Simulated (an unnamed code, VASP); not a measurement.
## Two plane-wave programs on Si

File POSCAR:

```
Si
1.0
    2.6391948715      0.0000000000      0.0000000000
   -1.3195974358      2.2856098043      0.0000000000
    0.0000000000      0.0000000000      4.5531575356
Si
2
Direct
    0.3333333333      0.6666666667      0.2280372194
    0.6666666667      0.3333333333      0.7719627806
```

INCAR.step1

```
PREC = Accurate
ENCUT = 520
ISMEAR = 0
SIGMA = 0.15
LREAL = F
LASPH = T
NELM = 100
NBANDS = 11
GGA = PE
ALGO = Normal
EDIFF = 1E-4
LWAVE = T
LCHARG = F
```

The input INCAR.step2:

```
PREC = Accurate
ENCUT = 520
EDIFF = 1E-6
ISMEAR = 0
SIGMA = 0.15
LREAL = F
LASPH = T
NELM = 100
ALGO = Normal
ISIF = 2
LWAVE = F
LCHARG = T
METAGGA = R2SCAN
LMIXTAU = T
LELF = T
LVHAR = T
NBANDS = 11
ISTART = 1
```

KPOINTS

```
regular mesh
0
Gamma
  24 24 14
```

Input for the unnamed code:

```yaml
crystal:
  lattice:
    - [2.6391948715, 0.0, 0.0]
    - [-1.3195974358, 2.2856098043, 0.0]
    - [0.0, 0.0, 4.5531575356]
  atoms:
    - { symbol: Si, position: [0.3333333333, 0.6666666667, 0.2280372194] }
    - { symbol: Si, position: [0.6666666667, 0.3333333333, 0.7719627806] }
basis:
  ecutwfc: 500
kpoints:
  mp_grid: { grid: [24, 24, 14] }
hamiltonian:
  xc: r2scan
scf:
  occupations: { method: gaussian, width: 0.15 }
output:
  forces: true
  stress: true
  eigenvalues: true
```

Change from the starting cell: mode 6 (262.0 1/cm) frozen in, largest displacement -0.100 Å.

Alike in both runs: task single point; functional r2SCAN; k mesh 24 × 24 × 14; occupations gaussian, width 0.15 eV; no spin polarisation.

|  | VASP | unnamed code |
| --- | --- | --- |
| version | VASP 6.6.1 | unnamed code |
| potentials or method | VASP PAW PBE potentials, release 64 (Si) | scalar-relativistic, plane waves, PAW |
| plane-wave cutoff (eV) | 520 | 500 |
| valence electrons in the cell | 8 | 8 |

|  | VASP | unnamed code | unnamed code less VASP |
| --- | --- | --- | --- |
| gap on the k mesh at the Fermi level (eV) | none | none | - |
| pressure (GPa) | 2.7 | 2.6 | -0.04 |
| traceless stress, the component that is largest in VASP (GPa) | 2.04 | 2.00 | -0.036 |
| rms of the force components (eV/Å) | 0.432 | 0.435 | +0.0033 |

VASP's potentials were made for PBE, not for r2SCAN. Atom by atom the forces differ by 0.003 eV/Å (rms over components). A gap of «none» marks a metal or a gap that the smearing closes. The functional is the same, so the differences come from potentials, cutoffs and numerics.

Time and hardware:

|  | unnamed code | VASP |
| --- | --- | --- |
| wall time | 3.4 s | not given |
| run on | 2 threads | 1 core |
| processor | AMD EPYC 9R45 (Zen 5) | Intel Xeon Platinum 8488C (Sapphire Rapids) |
| launch command | `dft run input.yaml --threads 2 --pin off --max-ram 5120MiB --backend cpu --events-out ev --progress --plain --runs-dir out` | `mpirun -np 1 vasp_std > vasp.out` |

Each run was timed once on a shared host, so it is rough. A run may also have computed things that aren't shown. The unnamed code was a development build.
